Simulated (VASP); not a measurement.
**FeIBr: single point with PBEsol**

Slab: FeIBr, a slab with vacuum.

```xyz
3
Lattice="3.5656 0.0000 0.0000 -1.7828 3.0879 0.0000 0.0000 0.0000 30.5051" Properties=species:S:1:pos:R:3 pbc="T T T"
Fe    0.0000    2.0586    8.8520
Br    1.7828    1.0293   10.6111
I     1.7828    1.0293    7.5369
```

* Program: VASP 6.6.1
* Task: single point
* Functional: PBEsol
* Potentials or basis: VASP PAW PBE potentials, release 64 (Fe, Br, I)
* Cutoff: 520 eV
* k mesh: 12 × 12 × 1
* Occupations: fermi-dirac, width 0.02 eV
* Spin: no spin polarisation

```yaml
Largest_force: 0.024 eV/Å
Band_gap_on_the_k_mesh: 0.20 eV, direct
```

Forces in eV/Å, atoms in the order of the input:
```
Fe   0.000  0.000  0.024
Br   0.000  0.000 -0.001
I    0.000  0.000 -0.024
```

Levels at points of the mesh, in eV from the valence-band top:
```csv
k point,band 8,band 9,band 10,band 11,band 12,band 13,band 14,band 15
"(0.00, 0.00, 0.00)",-2.06,-0.89,-0.15,-0.15,1.06,1.06,2.84,3.62
"(0.50, 0.00, 0.00)",-2.50,-1.40,-0.46,-0.39,0.46,0.73,2.86,4.35
```

Wall time 5.1 min on 1 thread of Intel(R) Xeon(R) Platinum 8488C (Sapphire Rapids) (shared host), peak memory 0.55 GiB.

Caveat: the PAW data sets were made with another functional, which shifts forces and pressure a little; spin-orbit coupling is left out, which moves the levels of the heavy elements. Spin polarisation is off, so any magnetic state and its effect on volume and gap are missing.
